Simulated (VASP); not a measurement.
# BeWN4 (I4_1/a) in VASP: single point with PBE

Aim: the single point of BeWN4 with PBE.

Everything below comes from runs of VASP 6.6.1. Logs are shortened: lines on timing, memory, paths and dates and some standing lists are left out, and cuts for length are marked.

### 1 The cell of the first run

Symmetry: I4_1/a, No. 88, tetragonal system. Conventional cell: a = 5.141 Å, b = 5.141 Å, c = 7.912 Å, α = 90.00°, β = 90.00°, γ = 90.00°. Within 2.3 Å of Be (site symmetry -4) lie 4 N at 1.75 Å. Within 2.8 Å of W (site symmetry -4) lie 8 N at 2.09 to 2.10 Å. N (site symmetry 1) has 1 Be at 1.75 Å and 2 N at 2.04 Å and 2 W at 2.09 to 2.10 Å within 2.3 Å.

### 2 Single point, PBE

INCAR

```
  ALGO = Normal
  EDIFF = 1E-6
  ENCUT = 600
  GGA = PE
  GGA_COMPAT = F
  ISIF = 2
  ISMEAR = 0
  LASPH = T
  LCHARG = F
  LREAL = F
  LWAVE = F
  NBANDS = 48
  NELM = 120
  PREC = Accurate
  SIGMA = 0.1
```

KPOINTS

```
k-points
0
Gamma
  10 10 10
```

POSCAR

```
BeWN4
1.0
   -2.5706384984      2.5706384984      3.9558374767
    2.5706384984     -2.5706384984      3.9558374767
    2.5706384984      2.5706384984     -3.9558374767
Be W N
2 2 8
Direct
    0.7500000000      0.2500000000      0.5000000000
    0.0000000000      0.0000000000      0.0000000000
    0.2500000000      0.7500000000      0.5000000000
    0.5000000000      0.5000000000      0.0000000000
    0.5528490077      0.5027691042      0.4177429608
    0.2527691042      0.3350261434      0.4499200965
    0.0850261434      0.1351060469      0.5822570392
    0.8851060469      0.8028490077      0.5500799035
    0.1971509923      0.7472308958      0.0822570392
    0.4972308958      0.9149738566      0.0500799035
    0.6649738566      0.1148939531      0.9177429608
    0.8648939531      0.4471509923      0.9499200965
```

Potentials or basis: VASP PAW PBE potentials, release 64 (Be, W_sv, N).

Launch:

```console
$ cat potpaw_PBE.64/Be/POTCAR potpaw_PBE.64/W_sv/POTCAR potpaw_PBE.64/N/POTCAR > POTCAR
$ mpirun -np 1 vasp_std > vasp.out
```

OUTCAR:

```text
EDIFF = 1E-6
   ENCUT = 600
   GGA = PE
   ISIF = 2
   ISMEAR = 0
   LASPH = T
   LREAL = F
   NELM = 120
   PREC = Accurate

 ion  position               nearest neighbor table
   1  0.750  0.250  0.500-   7 1.75  10 1.75   5 1.75  12 1.75
   2  0.000  0.000  0.000-   6 1.75  11 1.75   9 1.75   8 1.75
   3  0.250  0.750  0.500-  10 2.09   5 2.09   7 2.09  12 2.09   8 2.10   9 2.10  11 2.10   6 2.10
                             4 3.24   4 3.24   4 3.24   4 3.24
   4  0.500  0.500  0.000-   8 2.09   9 2.09  11 2.09   6 2.09  12 2.10   7 2.10   5 2.10  10 2.10
                             3 3.24   3 3.24   3 3.24   3 3.24
   5  0.553  0.503  0.418-   1 1.75   3 2.09   4 2.10
   6  0.253  0.335  0.450-   2 1.75   4 2.09   3 2.10
   7  0.085  0.135  0.582-   1 1.75   3 2.09   4 2.10
   8  0.885  0.803  0.550-   2 1.75   4 2.09   3 2.10
   9  0.197  0.747  0.082-   2 1.75   4 2.09   3 2.10
  10  0.497  0.915  0.050-   1 1.75   3 2.09   4 2.10
  11  0.665  0.115  0.918-   2 1.75   4 2.09   3 2.10
  12  0.865  0.447  0.950-   1 1.75   3 2.09   4 2.10

  LATTYP: Found a body centered tetragonal cell.
 ALAT       =     5.1412769968
 C/A-ratio  =     1.5388540548

  Lattice vectors:

 A1 = (  -2.5706384984,   2.5706384984,   3.9558374767)
 A2 = (   2.5706384984,  -2.5706384984,   3.9558374767)
 A3 = (   2.5706384984,   2.5706384984,  -3.9558374767)

Analysis of symmetry for initial positions (statically):
=====================================================================
 Subroutine PRICEL returns:
 Original cell was already a primitive cell.

 Routine SETGRP: Setting up the symmetry group for a
 body centered tetragonal supercell.

 Subroutine GETGRP returns: Found  8 space group operations
 (whereof  4 operations were pure point group operations)
 out of a pool of 16 trial point group operations.

The static configuration has the point symmetry S_4 .
 The point group associated with its full space group is C_4h.

Analysis of symmetry for dynamics (positions and initial velocities):
=====================================================================
 Subroutine PRICEL returns:
 Original cell was already a primitive cell.

 Routine SETGRP: Setting up the symmetry group for a
 body centered tetragonal supercell.

 Subroutine GETGRP returns: Found  8 space group operations
 (whereof  4 operations were pure point group operations)
 out of a pool of 16 trial point group operations.

The dynamic configuration has the point symmetry S_4 .
 The point group associated with its full space group is C_4h.

 Subroutine INISYM returns: Found  8 space group operations
 (whereof  4 operations are pure point group operations),
 and found     1 'primitive' translations

----------------------------------------------------------------------------------------

                                     Primitive cell

  volume of cell :     104.5636

  direct lattice vectors                    reciprocal lattice vectors
    -2.570638498  2.570638498  3.955837477     0.000000000  0.194504206  0.126395486
     2.570638498 -2.570638498  3.955837477     0.194504206  0.000000000  0.126395486
     2.570638498  2.570638498 -3.955837477     0.194504206  0.194504206  0.000000000

  length of vectors
     5.372617120  5.372617120  5.372617120     0.231964879  0.231964879  0.275070486

  position of ions in fractional coordinates (direct lattice)
     0.750000000  0.250000000  0.500000000
     0.000000000  0.000000000  0.000000000
     0.250000000  0.750000000  0.500000000
     0.500000000  0.500000000  0.000000000
     0.552849008  0.502769104  0.417742961
     0.252769104  0.335026143  0.449920097
     0.085026143  0.135106047  0.582257039
     0.885106047  0.802849008  0.550079903
     0.197150992  0.747230896  0.082257039
     0.497230896  0.914973857  0.050079903
     0.664973857  0.114893953  0.917742961
     0.864893953  0.447150992  0.949920097

  ion indices of the primitive-cell ions
   primitive index   ion index
                 1           1
                 2           2
                 3           3
                 4           4
                 5           5
                 6           6
                 7           7
                 8           8
                 9           9
                10          10
                11          11
                12          12

----------------------------------------------------------------------------------------

 KPOINTS: k-points

Automatic generation of k-mesh.
 Grid dimensions read from file:
 generate k-points for:   10   10   10

 Generating k-lattice:

  Cartesian coordinates                     Fractional coordinates (reciprocal lattice)
     0.000000000  0.019450421  0.012639549     0.100000000  0.000000000 -0.000000000
     0.019450421  0.000000000  0.012639549     0.000000000  0.100000000 -0.000000000
     0.019450421  0.019450421  0.000000000     0.000000000  0.000000000  0.100000000

  Length of vectors
     0.023196488  0.023196488  0.027507049

  Shift w.r.t. Gamma in fractional coordinates (k-lattice)
     0.000000000  0.000000000  0.000000000

 Subroutine IBZKPT returns following result:
 ===========================================

 Found    144 irreducible k-points:

 Following reciprocal coordinates:
            Coordinates               Weight
  0.000000  0.000000  0.000000      1.000000
  0.100000 -0.000000  0.000000      8.000000
  0.200000 -0.000000  0.000000      8.000000
  0.300000 -0.000000  0.000000      8.000000
  0.400000 -0.000000  0.000000      8.000000
  0.500000 -0.000000  0.000000      4.000000
[... 16 lines left out ...]
  0.200000  0.200000  0.000000      8.000000
  0.300000  0.200000  0.000000      8.000000
 [... further k-points ...]
   k-points           NKPTS =    144   k-points in BZ     NKDIM =    144   number of bands    NBANDS=     48
   number of dos      NEDOS =    301   number of ions     NIONS =     12
   total plane-waves  NPLWV = 110592
   dimension x,y,z NGX =    48 NGY =   48 NGZ =   48
   dimension x,y,z NGXF=    96 NGYF=   96 NGZF=   96
   ions per type =               2   2   8
   NGX,Y,Z   is equivalent  to a cutoff of  14.85, 14.85, 14.85 a.u.
   NGXF,Y,Z  is equivalent  to a cutoff of  29.71, 29.71, 29.71 a.u.
 SYSTEM =  unknown system
   PREC   = accura    normal or accurate (medium, high low for compatibility)
   ISTART =      0    job   : 0-new  1-cont  2-samecut
   ICHARG =      2    charge: 1-file 2-atom 10-const
   ISPIN  =      1    spin polarized calculation?
   LNONCOLLINEAR =      F non collinear calculations
   LSORBIT =      F    spin-orbit coupling
   LASPH  =      T    aspherical Exc in radial PAW
   ENCUT  =  600.0 eV  44.10 Ry    6.64 a.u.  10.73 10.73 10.73*2*pi/ulx,y,z
   NELM   =    120;   NELMIN=  2; NELMDL= -5     # of ELM steps
   EDIFF  = 0.1E-05   stopping-criterion for ELM
   LREAL  =      F    real-space projection
   EDIFFG = 0.1E-04   stopping-criterion for IOM
   NSW    =      0    number of steps for IOM
   IBRION =     -1    ionic relax: 0-MD 1-quasi-New 2-CG
   NFREE  =      0    steps in history (QN), initial steepest desc. (CG)
   ISIF   =      2    stress and relaxation
   ISYM   =      2    0-nonsym 1-usesym 2-fastsym
   POTIM  = 0.5000    time-step for ionic-motion
   TEBEG  =    0.0;   TEEND  =   0.0 temperature during run
   PSTRESS=    0.0 pullay stress
   NELECT =      72.0000    total number of electrons
   NUPDOWN=      -1.0000    fix difference up-down
   EMIN   =  10.00;   EMAX   =-10.00  energy-range for DOS
   EFERMI =   0.00;   METHOD = LEGACY
   ISMEAR =     0;   SIGMA  =   0.10  broadening in eV -4-tet -1-fermi 0-gaus
   EFERMI_NEDOS =   21; number of points for ismear=-14 and -15
   IALGO  =     38    algorithm
   IMIX   =      4    mixing-type and parameters
     AMIX     =   0.40;   BMIX     =  1.00
     AMIX_MAG =   1.60;   BMIX_MAG =  1.00
  volume/ion in A,a.u.               =       8.71        58.80
  Fermi-wavevector in a.u.,A,eV,Ry     =   1.445636  2.731855 28.434304  2.089862
  Thomas-Fermi vector in A             =   2.563795
   LORBIT       =      0    0 simple, 1 ext, 2 COOP (PROOUT), +10 PAW based schemes
   GGA     = PE    functional components
   LHFCALC =     F    Hartree Fock is set to
   AEXX    =    0.0000 exact exchange contribution
   IVDW    =     0    specifies the selected vdW correction
   LEPSILON=     F    determine dielectric tensor
   LRPA    =     F    only Hartree local field effects (RPA)
 non-spin polarized calculation
 Gauss-broadening in eV      SIGMA  =   0.10
  energy-cutoff  :      600.00
  volume of cell :      104.56
 maximum number of plane-waves:      3512
 NGX is ok and might be reduce to    48

 number of electron      71.9999999 magnetization

 Free energy of the ion-electron system (eV)
  ---------------------------------------------------
  ext. energy  EPLUGINS =         0.00000000
  ---------------------------------------------------
  free energy    TOTEN  =       -94.57830209 eV

  energy without entropy =      -94.56447374  energy(sigma->0) =      -94.57138791

 E-fermi :   6.9381     XC(G=0): -12.3059

 val. band max:        6.9378087230   @ k =  -0.4000   0.5000   0.4000
 cond. band min:       6.9388523809   @ k =  -0.2000   0.4000   0.2000
 fundamental gap:      0.0010436579
 Fermi energy:         6.9380695206

 k-point     1 :       0.0000    0.0000    0.0000
  band No.  band energies     occupation
      1     -67.8824      2.00000
      2     -67.8687      2.00000
      3     -32.2041      2.00000
      4     -32.2041      2.00000
      5     -32.1052      2.00000
      6     -32.1052      2.00000
[... 40 lines left out ...]
     47      13.3110      0.00000
     48      13.5441      0.00000

 k-point     2 :       0.1000   -0.0000    0.0000
  band No.  band energies     occupation
      1     -67.8821      2.00000
      2     -67.8690      2.00000
      3     -32.2059      2.00000
      4     -32.2030      2.00000
      5     -32.1106      2.00000
      6     -32.1035      2.00000
[... 40 lines left out ...]
     47      13.3353      0.00000
     48      13.3596      0.00000

 k-point     3 :       0.2000   -0.0000    0.0000
  band No.  band energies     occupation
      1     -67.8814      2.00000
      2     -67.8697      2.00000
      3     -32.2103      2.00000
      4     -32.1997      2.00000
      5     -32.1234      2.00000
      6     -32.0991      2.00000
[... 40 lines left out ...]
     47      12.9650      0.00000
     48      13.3073      0.00000

 k-point     4 :       0.3000   -0.0000    0.0000
  band No.  band energies     occupation
      1     -67.8804      2.00000
      2     -67.8707      2.00000
      3     -32.2153      2.00000
      4     -32.1944      2.00000
      5     -32.1382      2.00000
      6     -32.0941      2.00000
[... 958 lines left out ...]
     47      13.1947      0.00000
     48      13.4624      0.00000

 k-point    23 :       0.2000    0.2000    0.0000
  band No.  band energies     occupation
      1     -67.8800      2.00000
      2     -67.8711      2.00000
      3     -32.2127      2.00000
      4     -32.2060      2.00000
      5     -32.1209      2.00000
      6     -32.1048      2.00000
[... 40 lines left out ...]
     47      12.7211      0.00000
     48      13.2880      0.00000

 k-point    24 :       0.3000    0.2000    0.0000
  band No.  band energies     occupation
      1     -67.8790      2.00000
      2     -67.8722      2.00000
      3     -32.2145      2.00000
      4     -32.2020      2.00000
      5     -32.1313      2.00000
      6     -32.1051      2.00000
[... 40 lines left out ...]
     47      12.8736      0.00000
     48      13.1263      0.00000

 [... further k-points ...]

------------------------ aborting loop because EDIFF is reached ----------------------------------------

  FORCE on cell =-STRESS in cart. coord.  units (eV):
  Direction    XX          YY          ZZ          XY          YZ          ZX
  --------------------------------------------------------------------------------------
  -------------------------------------------------------------------------------------
  Total        0.4778755      0.4778755      0.3916187     -0.0000002      0.0000000      0.0000000
  in kB        7.3222565      7.3222565      6.0005851     -0.0000031      0.0000000      0.0000000
  external PRESSURE =       6.8816994 kB  Pullay stress =       0.0000000 kB

 VOLUME and BASIS-vectors are now :
 -----------------------------------------------------------------------------
  energy-cutoff  :      600.00
  volume of cell :      104.56
      direct lattice vectors                 reciprocal lattice vectors
    -2.570638498  2.570638498  3.955837477     0.000000000  0.194504206  0.126395486
     2.570638498 -2.570638498  3.955837477     0.194504206  0.000000000  0.126395486
     2.570638498  2.570638498 -3.955837477     0.194504206  0.194504206  0.000000000

 POSITION                                       TOTAL-FORCE (eV/Angst)
 -----------------------------------------------------------------------------------
      0.00000      2.57064      1.97792         0.000000     -0.000000     -0.000000
      0.00000      0.00000      0.00000         0.000000     -0.000000     -0.000000
      2.57064      0.00000      1.97792         0.000000     -0.000000     -0.000000
      0.00000      0.00000      3.95584         0.000000     -0.000000     -0.000000
      0.94513      1.20260      2.52333        -0.010554      0.049674     -0.023024
      1.36804      0.94513      0.54541        -0.049674     -0.010554     -0.023024
      1.62551      1.36804     -1.43251         0.010554     -0.049674     -0.023024
      1.20260      1.62551      4.50125         0.049674      0.010554     -0.023024
      1.62551     -1.20260      3.41043         0.010554     -0.049674      0.023024
      1.20260     -0.94513      5.38834         0.049674      0.010554      0.023024
      0.94513      3.77324     -0.54541        -0.010554      0.049674      0.023024
      1.36804      3.51577      1.43251        -0.049674     -0.010554      0.023024
 -----------------------------------------------------------------------------------
    total drift:                               -0.000000     -0.000000      0.000000

  FREE ENERGIE OF THE ION-ELECTRON SYSTEM (eV)
  ---------------------------------------------------
  free  energy   TOTEN  =       -94.5783020876 eV

  energy  without entropy=      -94.5644737376  energy(sigma->0) =      -94.57138791
```

Wall time 30 min (1 thread of Oxide Virtual Turin-like, shared host); peak memory 0.79 GiB.

Results:

```
Free energy            : -94.5783 eV
Pressure               : 0.7 GPa
Largest force          : 0.056 eV/Å
Band gap on the k mesh : zero (bands 36 and 37 overlap by 0.31 eV)
```

Forces in eV/Å, atoms in the order of the input:
```
Be   0.000  0.000  0.000
Be   0.000  0.000  0.000
W    0.000  0.000  0.000
W    0.000  0.000  0.000
N   -0.011  0.050 -0.023
N   -0.050 -0.011 -0.023
N    0.011 -0.050 -0.023
N    0.050  0.011 -0.023
N    0.011 -0.050  0.023
N    0.050  0.011  0.023
N   -0.011  0.050  0.023
N   -0.050 -0.011  0.023
```

Caveat: spin-orbit coupling is left out, which moves the levels of the heavy elements.
